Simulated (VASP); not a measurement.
A run of VASP 6.6.1 is set up as follows.

INCAR

```
SYSTEM = HgTe
  ALGO = Normal
  EDIFF = 1E-6
  ENCUT = 520
  GGA = PE
  ISIF = 2
  ISMEAR = 0
  LASPH = .TRUE.
  LCHARG = .TRUE.
  LELF = .TRUE.
  LREAL = .FALSE.
  LVHAR = .TRUE.
  LWAVE = .FALSE.
  NBANDS = 36
  NELM = 60
  PREC = Accurate
  SIGMA = 0.02
```

KPOINTS

```
k-points
0
G
  3 3 2
  0 0 0
```

Contents of POSCAR:

```
HgTe
1.0
    4.9018632603      0.0000000000      0.0000000000
   -2.4509316301      4.2451381093      0.0000000000
    0.0000000000      0.0000000000     10.2293470082
Hg Te
3 3
Direct
    0.2884615070      0.2884615070      0.0000000000
    0.0000000000      0.7115384930      0.6666666667
    0.7115384930      0.0000000000      0.3333333333
    0.5037840684      0.5037840684      0.5000000000
    0.0000000000      0.4962159316      0.1666666667
    0.4962159316      0.0000000000      0.8333333333
```

Potentials or basis: VASP PAW PBE potentials, release 64 (Hg, Te).

Launch:

```sh
$ cat potpaw_PBE.64/Hg/POTCAR potpaw_PBE.64/Te/POTCAR > POTCAR
$ mpirun -np 1 vasp_std > vasp.out
```

(1) Estimate the band gap on the k mesh.

(2) Predict the pressure.

(3) What does it give for the largest force?

Answers

(1) 0.91 eV, indirect (least direct gap 0.92 eV).

(2) 0.1 GPa.

(3) 0.036 eV/Å.

Caveat: the k points lie up to 0.49 Å⁻¹ apart; spin-orbit coupling is left out, which moves the levels of the heavy elements.

Time and hardware: the PBE single point behind this (6 atoms in its input) took 47 s of wall time on one MPI rank of Intel Xeon Platinum 8488C (Sapphire Rapids). The host was shared with other jobs, which can slow a run.
